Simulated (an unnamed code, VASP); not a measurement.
## KAs2: VASP beside the unnamed code

```
K As
1.0
     3.77080    0.00000    0.00000
     0.00000    3.77080    0.00000
     0.00000    0.00000    4.44372
K As
1 2
Cartesian
  0.0000 0.0000 2.2219
  0.0000 1.8854 0.0000
  1.8854 0.0000 0.0000
```

Alike in both runs: task single point; functional PBE; k mesh 4 × 4 × 4; occupations gaussian, width 0.1 eV; no spin polarisation.

|  | VASP | unnamed code |
| --- | --- | --- |
| version | VASP 6.6.1 | unnamed code |
| potentials or method | VASP PAW PBE potentials, release 64 (K_sv, As) | scalar-relativistic, plane waves, PAW |
| plane-wave cutoff (eV) | 520 | 420 |
| valence electrons in the cell | 19 | 39 |

The unnamed code gave:

- gap on the k mesh at the Fermi level (eV): none
- pressure (GPa): 17.5
- traceless stress, the component that is largest in VASP (GPa): 14.51

Task: Which values does VASP return?

Result: gap on the k mesh at the Fermi level (eV): none; pressure (GPa): 18.0; traceless stress, the component that is largest in VASP (GPa): 14.58.

A gap of «none» marks a metal or a gap that the smearing closes. With one functional, cell and mesh, what is left measures potentials, basis and numerics. VASP's potentials hold 19 valence electrons a cell and the unnamed code's 39, so a difference there can come from the potentials and not from the codes.

The k mesh is coarse, so the values compare programs but aren't converged.

How long it took:

- unnamed code: 2.6 s of wall time on 1 thread of an Arm Neoverse V2, started by `dft run input.yaml --threads 1 --pin off --max-ram 2048MiB --backend cpu --events-out ev --progress --plain --runs-dir out`.

Each time is that of a single run on a host shared with other jobs, which can slow it. A time includes anything else that the run computed. The unnamed code was a development build.
